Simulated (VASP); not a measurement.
# AgBr in VASP: single point with r2SCANh

Aim: the single point of AgBr with r2SCANh.

Everything below comes from runs of VASP 6.6.1. Logs are shortened: lines on timing, memory, paths and dates and some standing lists are left out, and cuts for length are marked.

## Step 1: The cell of the first run

The typed cell holds 4 atoms: a = 4.092 Å, b = 4.092 Å, c = 5.784 Å, α = 90.00°, β = 89.99°, γ = 90.00°.

## Step 2: Single point, r2SCANh

POSCAR reads:

```
AgBr
1.0
    4.0921162106      0.0000000000      0.0414619171
    0.0000000000      4.0919047452      0.0000000000
   -0.0576709922      0.0000000000      5.7835259946
Ag Br
2 2
Direct
    0.7499714259      0.7500000000      0.7499778862
    0.2500285741      0.2500000000      0.2500221138
    0.2499845032      0.2500000000      0.7500035515
    0.7500154968      0.7500000000      0.2499964485
```

INCAR.step1 reads:

```
SYSTEM = AgBr
PREC = Accurate ; ENCUT = 440
EDIFF = 1E-5 ; ISMEAR = 0
SIGMA = 0.01 ; LREAL = .FALSE.
LASPH = .TRUE. ; NELM = 120
ALGO = Normal ; ISIF = 2
LWAVE = .TRUE. ; LCHARG = .FALSE.
NBANDS = 26 ; GGA = PE
GGA_COMPAT = .FALSE. ; KPAR = 4
```

INCAR.step2 reads:

```
SYSTEM = AgBr
PREC = Accurate ; ENCUT = 440
EDIFF = 1E-6 ; ISMEAR = 0
SIGMA = 0.01 ; LREAL = .FALSE.
LASPH = .TRUE. ; NELM = 120
ALGO = Normal ; ISIF = 2
LWAVE = .FALSE. ; LCHARG = .FALSE.
METAGGA = R2SCAN ; LHFCALC = .TRUE.
AEXX = 0.1 ; LMIXTAU = .TRUE.
PRECFOCK = Normal ; NBANDS = 26
ISTART = 1 ; GGA_COMPAT = .FALSE.
KPAR = 4
```

KPOINTS reads:

```
Automatic mesh
0
G
  4 4 4
  0 0 0
```

Potentials or basis: VASP PAW PBE potentials, release 64 (Ag, Br).

Run with:

```bash
cat potpaw_PBE.64/Ag/POTCAR potpaw_PBE.64/Br/POTCAR > POTCAR
cp INCAR.step1 INCAR
mpirun -np 4 vasp_std > vasp.out
cp INCAR.step2 INCAR
mpirun -np 4 vasp_std > vasp.out
```

OUTCAR:

```text
SYSTEM = AgBr
   PREC = Accurate
   ENCUT = 440
   EDIFF = 1E-6
   ISMEAR = 0
   LREAL = .FALSE.
   LASPH = .TRUE.
   NELM = 120
   ISIF = 2
   METAGGA = R2SCAN
   LHFCALC = .TRUE.
   AEXX = 0.1
   PRECFOCK = Normal
   ISTART = 1

 ion  position               nearest neighbor table
   1  0.750  0.750  0.750-   4 2.89   4 2.89   3 2.89   3 2.89   3 2.89   3 2.89
   2  0.250  0.250  0.250-   3 2.89   3 2.89   4 2.89   4 2.89   4 2.89   4 2.89
   3  0.250  0.250  0.750-   2 2.89   2 2.89   1 2.89   1 2.89   1 2.89   1 2.89
   4  0.750  0.750  0.250-   1 2.89   1 2.89   2 2.89   2 2.89   2 2.89   2 2.89

  LATTYP: Found a simple monoclinic cell.
 ALAT       =     4.0923262543
 B/A-ratio  =     0.9998970001
 C/A-ratio  =     1.4133314804
 COS(beta)  =    -0.0001605320

  Lattice vectors:

 A1 = (   4.0921162106,   0.0000000000,   0.0414619171)
 A2 = (   0.0000000000,  -4.0919047452,   0.0000000000)
 A3 = (   0.0576709922,   0.0000000000,  -5.7835259946)

Analysis of symmetry for initial positions (statically):
=====================================================================
 Subroutine PRICEL returns:
 Original cell was already a primitive cell.

 Routine SETGRP: Setting up the symmetry group for a
 simple monoclinic supercell.

 Subroutine GETGRP returns: Found  4 space group operations
 (whereof  2 operations were pure point group operations)
 out of a pool of  4 trial point group operations.

The static configuration has the point symmetry S_2 .
 The point group associated with its full space group is C_2h.

Analysis of symmetry for dynamics (positions and initial velocities):
=====================================================================
 Subroutine PRICEL returns:
 Original cell was already a primitive cell.

 Routine SETGRP: Setting up the symmetry group for a
 simple monoclinic supercell.

 Subroutine GETGRP returns: Found  4 space group operations
 (whereof  2 operations were pure point group operations)
 out of a pool of  4 trial point group operations.

The dynamic configuration has the point symmetry S_2 .
 The point group associated with its full space group is C_2h.

 Subroutine INISYM returns: Found  4 space group operations
 (whereof  2 operations are pure point group operations),
 and found     1 'primitive' translations

----------------------------------------------------------------------------------------

                                     Primitive cell

  volume of cell :      96.8523

  direct lattice vectors                    reciprocal lattice vectors
     4.092116211  0.000000000  0.041461917     0.244347649  0.000000000  0.002436536
     0.000000000  4.091904745  0.000000000     0.000000000  0.244384966  0.000000000
    -0.057670992  0.000000000  5.783525995    -0.001751721  0.000000000  0.172887435

  length of vectors
     4.092326254  4.091904745  5.783813523     0.244359797  0.244384966  0.172896309

  position of ions in fractional coordinates (direct lattice)
     0.749971426  0.750000000  0.749977886
     0.250028574  0.250000000  0.250022114
     0.249984503  0.250000000  0.750003552
     0.750015497  0.750000000  0.249996448

  ion indices of the primitive-cell ions
   primitive index   ion index
                 1           1
                 2           2
                 3           3
                 4           4

----------------------------------------------------------------------------------------

 KPOINTS: Automatic mesh

Automatic generation of k-mesh.
 Grid dimensions read from file:
 generate k-points for:    4    4    4

 Generating k-lattice:

  Cartesian coordinates                     Fractional coordinates (reciprocal lattice)
     0.061086912  0.000000000  0.000609134     0.250000000  0.000000000  0.000000000
     0.000000000  0.061096241  0.000000000     0.000000000  0.250000000  0.000000000
    -0.000437930  0.000000000  0.043221859     0.000000000  0.000000000  0.250000000

  Length of vectors
     0.061089949  0.061096241  0.043224077

  Shift w.r.t. Gamma in fractional coordinates (k-lattice)
     0.000000000  0.000000000  0.000000000

 Subroutine IBZKPT returns following result:
 ===========================================

 Found     30 irreducible k-points:

 Following reciprocal coordinates:
            Coordinates               Weight
  0.000000  0.000000  0.000000      1.000000
  0.250000  0.000000 -0.000000      2.000000
  0.500000  0.000000 -0.000000      1.000000
  0.000000  0.250000  0.000000      2.000000
  0.250000  0.250000 -0.000000      4.000000
  0.500000  0.250000 -0.000000      2.000000
[... 16 lines left out ...]
  0.250000  0.000000  0.500000      2.000000
  0.500000  0.000000  0.500000      1.000000
 [... further k-points ...]
   k-points           NKPTS =     30   k-points in BZ     NKDIM =     64   number of bands    NBANDS=     26
   number of dos      NEDOS =    301   number of ions     NIONS =      4
   total plane-waves  NPLWV =  31360
   dimension x,y,z NGX =    28 NGY =   28 NGZ =   40
   dimension x,y,z NGXF=    56 NGYF=   56 NGZF=   80
   ions per type =               2   2
   NGX,Y,Z   is equivalent  to a cutoff of  11.37, 11.38, 11.50 a.u.
   NGXF,Y,Z  is equivalent  to a cutoff of  22.75, 22.75, 22.99 a.u.
 SYSTEM =  AgBr
   PREC   = accura    normal or accurate (medium, high low for compatibility)
   ISTART =      1    job   : 0-new  1-cont  2-samecut
   ICHARG =      0    charge: 1-file 2-atom 10-const
   ISPIN  =      1    spin polarized calculation?
   LNONCOLLINEAR =      F non collinear calculations
   LSORBIT =      F    spin-orbit coupling
   LASPH  =      T    aspherical Exc in radial PAW
   ENCUT  =  440.0 eV  32.34 Ry    5.69 a.u.   7.00  7.00  9.89*2*pi/ulx,y,z
   NELM   =    120;   NELMIN=  2; NELMDL=  0     # of ELM steps
   EDIFF  = 0.1E-05   stopping-criterion for ELM
   LREAL  =      F    real-space projection
   EDIFFG = 0.1E-04   stopping-criterion for IOM
   NSW    =      0    number of steps for IOM
   IBRION =     -1    ionic relax: 0-MD 1-quasi-New 2-CG
   NFREE  =      0    steps in history (QN), initial steepest desc. (CG)
   ISIF   =      2    stress and relaxation
   ISYM   =      3    0-nonsym 1-usesym 2-fastsym
   POTIM  = 0.5000    time-step for ionic-motion
   TEBEG  =    0.0;   TEEND  =   0.0 temperature during run
   PSTRESS=    0.0 pullay stress
   NELECT =      36.0000    total number of electrons
   NUPDOWN=      -1.0000    fix difference up-down
   EMIN   =  10.00;   EMAX   =-10.00  energy-range for DOS
   EFERMI =   0.00;   METHOD = LEGACY
   ISMEAR =     0;   SIGMA  =   0.01  broadening in eV -4-tet -1-fermi 0-gaus
   EFERMI_NEDOS =   21; number of points for ismear=-14 and -15
   IALGO  =     38    algorithm
   IMIX   =      1    mixing-type and parameters
     AMIX     =   0.40;   BMIX     =  1.00
     AMIX_MAG =   1.60;   BMIX_MAG =  1.00
  volume/ion in A,a.u.               =      24.21       163.40
  Fermi-wavevector in a.u.,A,eV,Ry     =   1.177079  2.224357 18.851079  1.385515
  Thomas-Fermi vector in A             =   2.313432
   LORBIT       =      0    0 simple, 1 ext, 2 COOP (PROOUT), +10 PAW based schemes
   METAGGA = R2SCAN    functional components
   LHFCALC =     T    Hartree Fock is set to
   PRECFOCK=normal    Normal, Fast or Accurate (Low or Medium for compatibility)
   ENCUT4O =  -1.0   cutoff for four orbital integrals eV
   NKREDX  =     1    reduce k-point grid by
   NKREDY  =     1    reduce k-point grid by
   NKREDZ  =     1    reduce k-point grid by
   AEXX    =    0.1000 exact exchange contribution
   HFSCREEN=    0.0000 screening length (either q_TF or 0.3 A-1)
   HFSCREENC=   0.0000 screening length for correlation (either q_TF or 0.3 A-1)
   ENCUTFOCK=  -1.0 apply spherical cutoff to Coloumb kernel
   IVDW    =     0    specifies the selected vdW correction
   LEPSILON=     F    determine dielectric tensor
   LRPA    =     F    only Hartree local field effects (RPA)
 non-spin polarized calculation
 Gauss-broadening in eV      SIGMA  =   0.01
  energy-cutoff  :      440.00
  volume of cell :       96.85
 maximum number of plane-waves:      2072
  NGX = 24; NGY = 24; NGZ = 30

 number of electron      36.0000001 magnetization

 Free energy of the ion-electron system (eV)
  ---------------------------------------------------
  ext. energy  EPLUGINS =         0.00000000
  ---------------------------------------------------
  free energy    TOTEN  =       -66.39568454 eV

  energy without entropy =      -66.39568454  energy(sigma->0) =      -66.39568454

 E-fermi :   2.6712     XC(G=0):  -9.3395

 val. band max:        2.5508677711   @ k =   0.5000   0.0000   0.5000
 cond. band min:       4.5172849047   @ k =   0.0000   0.0000   0.0000
 fundamental gap:      1.9664171336
 Fermi energy:         2.6711509738

 k-point     1 :       0.0000    0.0000    0.0000
  band No.  band energies     occupation
      1     -13.2491      2.00000
      2     -12.7759      2.00000
      3      -1.6766      2.00000
      4      -0.6061      2.00000
      5      -0.3641      2.00000
      6      -0.3641      2.00000
[... 18 lines left out ...]
     25      13.7675      0.00000
     26      15.1107      0.00000

 k-point     2 :       0.2500    0.0000   -0.0000
  band No.  band energies     occupation
      1     -13.1007      2.00000
      2     -12.7558      2.00000
      3      -1.6347      2.00000
      4      -1.5534      2.00000
      5      -1.3202      2.00000
      6      -1.3047      2.00000
[... 18 lines left out ...]
     25      12.8794      0.00000
     26      13.2413      0.00000

 k-point     3 :       0.5000    0.0000   -0.0000
  band No.  band energies     occupation
      1     -12.8407      2.00000
      2     -12.8406      2.00000
      3      -2.2177      2.00000
      4      -2.2177      2.00000
      5      -1.6530      2.00000
      6      -1.6529      2.00000
[... 572 lines left out ...]
 k-point    23 :       0.2500    0.0000    0.5000
  band No.  band energies     occupation
      1     -12.9023      2.00000
      2     -12.9022      2.00000
      3      -2.1502      2.00000
      4      -2.1501      2.00000
      5      -1.4735      2.00000
      6      -1.4732      2.00000
[... 18 lines left out ...]
     25      12.0153      0.00000
     26      12.0161      0.00000

 k-point    24 :       0.5000    0.0000    0.5000
  band No.  band energies     occupation
      1     -12.8076      2.00000
      2     -12.8074      2.00000
      3      -2.6653      2.00000
      4      -2.6651      2.00000
      5      -1.7277      2.00000
      6      -1.7270      2.00000
[... 18 lines left out ...]
     25      10.7524      0.00000
     26      10.7546      0.00000

 [... further k-points ...]

------------------------ aborting loop because EDIFF is reached ----------------------------------------

  FORCE on cell =-STRESS in cart. coord.  units (eV):
  Direction    XX          YY          ZZ          XY          YZ          ZX
  --------------------------------------------------------------------------------------
  -------------------------------------------------------------------------------------
  Total        0.0511896      0.0522288     -0.0453351      0.0000000      0.0000000      0.0001393
  in kB        0.8468030      0.8639933     -0.7499543      0.0000000      0.0000000      0.0023046
  external PRESSURE =       0.3202807 kB  Pullay stress =       0.0000000 kB

 VOLUME and BASIS-vectors are now :
 -----------------------------------------------------------------------------
  energy-cutoff  :      440.00
  volume of cell :       96.85
      direct lattice vectors                 reciprocal lattice vectors
     4.092116211  0.000000000  0.041461917     0.244347649  0.000000000  0.002436536
     0.000000000  4.091904745  0.000000000     0.000000000  0.244384966  0.000000000
    -0.057670992  0.000000000  5.783525995    -0.001751721  0.000000000  0.172887435

 POSITION                                       TOTAL-FORCE (eV/Angst)
 -----------------------------------------------------------------------------------
      3.02572      3.06893      4.36861         0.000070     -0.000000      0.000176
      1.00873      1.02298      1.45638        -0.000070      0.000000     -0.000176
      0.97971      1.02298      4.34803        -0.000008      0.000000      0.000143
      3.05473      3.06893      1.47696         0.000008     -0.000000     -0.000143
 -----------------------------------------------------------------------------------
    total drift:                                0.000000      0.000000      0.000000

  FREE ENERGIE OF THE ION-ELECTRON SYSTEM (eV)
  ---------------------------------------------------
  free  energy   TOTEN  =       -66.3956845443 eV

  energy  without entropy=      -66.3956845443  energy(sigma->0) =      -66.39568454
```

Run time: 34 min. Hardware: 4 MPI ranks of Intel Xeon Platinum 8488C (Sapphire Rapids), shared host; peak memory 0.24 GiB.

What came out:

```
Free energy            : -66.3957 eV
Pressure               : 0.0 GPa
Band gap on the k mesh : 1.97 eV
```

Stress tensor (GPa, compression positive):
```
 0.08  0.00  0.00
 0.00  0.09  0.00
 0.00  0.00 -0.07
```

Levels at points of the mesh, in eV from the valence-band top:
```csv
k point,band 14,band 15,band 16,band 17,band 18,band 19,band 20,band 21,band 22,band 23
"(0.00, 0.00, 0.00)",-2.53,-2.42,-1.88,-1.88,-1.88,1.97,2.98,8.17,10.44,11.21
"(0.50, 0.00, 0.00)",-2.02,-1.94,-1.94,-0.11,-0.11,6.27,6.27,6.57,6.57,8.63
"(0.00, 0.50, 0.00)",-2.02,-1.94,-1.94,-0.11,-0.11,6.27,6.27,6.57,6.57,8.63
"(0.50, 0.50, 0.00)",-2.53,-2.53,-2.53,-2.42,-2.42,2.98,2.98,8.17,8.17,10.44
"(0.00, 0.00, 0.50)",-1.88,-1.88,-1.88,-1.58,-1.58,4.51,4.51,8.11,8.11,8.98
"(0.50, 0.00, 0.50)",-2.23,-0.01,-0.01,0.00,0.00,5.00,5.00,8.02,8.02,8.20
"(0.00, 0.50, 0.50)",-2.23,-0.01,-0.01,0.00,0.00,5.00,5.00,8.02,8.02,8.20
"(0.50, 0.50, 0.50)",-2.37,-2.37,-2.37,-1.46,-1.46,5.07,5.07,8.64,8.64,8.92
```

Caveat: the PAW data sets were made with another functional, which shifts forces and pressure a little.
